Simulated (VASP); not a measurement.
Write the native input for VASP 6.6.1 that does the following.

- Task: single point
- Functional: PBE
- Potentials or basis: VASP PAW PBE potentials, release 64 (Cl, H)
- Cutoff: 400 eV
- k mesh: 1 × 1 × 1
- Occupations: fermi-dirac, width 0.02 eV
- Spin: no spin polarisation
- Dipole correction: no
- Further INCAR settings: ALGO = Normal; EDIFF = 1e-06; NBANDS = 36

The structure of HCl lies in POSCAR:

```
HCl
1.0
    6.7386640000      0.0000000000      0.0000000000
    0.0000000000      6.7386640000      0.0000000000
    0.0000000000      0.0000000000      6.7386640000
Cl H
6 6
Direct
    0.8191089510      0.0406757185      0.4269243874
    0.7205285796      0.3181045976      0.9052239435
    0.2450930926      0.2295410485      0.6762022858
    0.3078800189      0.7814160196      0.9661855822
    0.5570837187      0.5885736401      0.4102296835
    0.1154383124      0.4002128612      0.2221805391
    0.9399044084      0.1847695626      0.3633806345
    0.5958599509      0.3794075502      1.0490061531
    0.2956075566      0.0891868180      0.5546945211
    0.3421746506      0.9063962827      0.8074152384
    0.6243225660      0.7433669345      0.3128216513
   -0.0194400552      0.3764396029      0.0812178794
```

One way to write it, as run:

INCAR

```
SYSTEM = HCl
PREC = Accurate
ENCUT = 400
EDIFF = 1E-6
ISMEAR = -1
SIGMA = 0.02
LREAL = .False.
LASPH = .True.
NELM = 120
ALGO = Normal
ISIF = 2
LWAVE = .False.
LCHARG = .False.
GGA = PE
NBANDS = 36
GGA_COMPAT = .False.
```

KPOINTS

```
Automatic mesh
0
Gamma
  1 1 1
  0 0 0
```

Potentials or basis: VASP PAW PBE potentials, release 64 (Cl, H).

Run with:

```sh
$ cat potpaw_PBE.64/Cl/POTCAR potpaw_PBE.64/H/POTCAR > POTCAR
$ mpirun -np 1 vasp_gam > vasp.out
```

Results of the run:

- Pressure: -0.7 GPa
- Largest force: 2.114 eV/Å

Caveat: the k points lie up to 0.93 Å⁻¹ apart, too coarse for converged energies, forces and pressures; the atoms stand as in a frame of molecular dynamics.

Run time: 24 s on 1 thread of Intel(R) Xeon(R) Processor (Emerald Rapids) (shared host), peak memory 0.3 GiB.
